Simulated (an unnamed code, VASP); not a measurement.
# Hf3AlN4: VASP beside the unnamed code

```
Hf Al N
1.0
     3.17110    0.00000    0.00000
     0.00000    3.17110    0.00000
     0.00000    0.00000    8.87439
Hf Al N
3 1 4
Direct
  0.50000 0.50000 0.24993
  0.00000 0.00000 0.50000
  0.50000 0.50000 0.75007
  0.00000 0.00000 0.00000
  0.00000 0.00000 0.22739
  0.50000 0.50000 0.50000
  0.00000 0.00000 0.77261
  0.50000 0.50000 0.00000
```

Alike in both runs: functional PBE; k mesh 12 × 12 × 4; occupations gaussian, width 0.1 eV; no spin polarisation.

The unnamed code relaxed the structure, and its values are those at the end. VASP's run is a single point on that final structure, the one shown.

```csv
,VASP,unnamed code
version,VASP 6.6.1,unnamed code
potentials or method,"VASP PAW PBE potentials, release 64 (Hf_pv, Al, N)","scalar-relativistic, plane waves, PAW"
plane-wave cutoff (eV),520,420
valence electrons in the cell,53,101
```

```tsv
	VASP	unnamed code	unnamed code less VASP
gap on the k mesh at the Fermi level (eV)	none	none	-
pressure (GPa)	-1.9	0.0	+1.93
rms of the force components (eV/Å)	0.025	0.002	-0.0232
```

A gap of «none» marks a metal or a gap that the smearing closes. VASP's potentials hold 53 valence electrons a cell and the unnamed code's 101, so a difference there can come from the potentials and not from the codes.

Neither program's run includes spin-orbit coupling.

Time and hardware:

|  | VASP | unnamed code |
| --- | --- | --- |
| wall time | not given | 247 s |
| run on | 1 core | 1 thread |
| processor | AMD EPYC 7R43 (Zen 3) | Intel Xeon at 2.5 GHz (Skylake/Cascade Lake) |
| launch command | `mpirun -np 1 vasp_std > vasp.out` | `dft run input.yaml --threads 1 --pin off --max-ram 2560MiB --backend cpu --events-out ev --progress --plain --runs-dir out` |

Each run was timed once on a shared host, so it is rough. The unnamed code's time covers its whole relaxation, of 4 steps. The unnamed code was a development build.
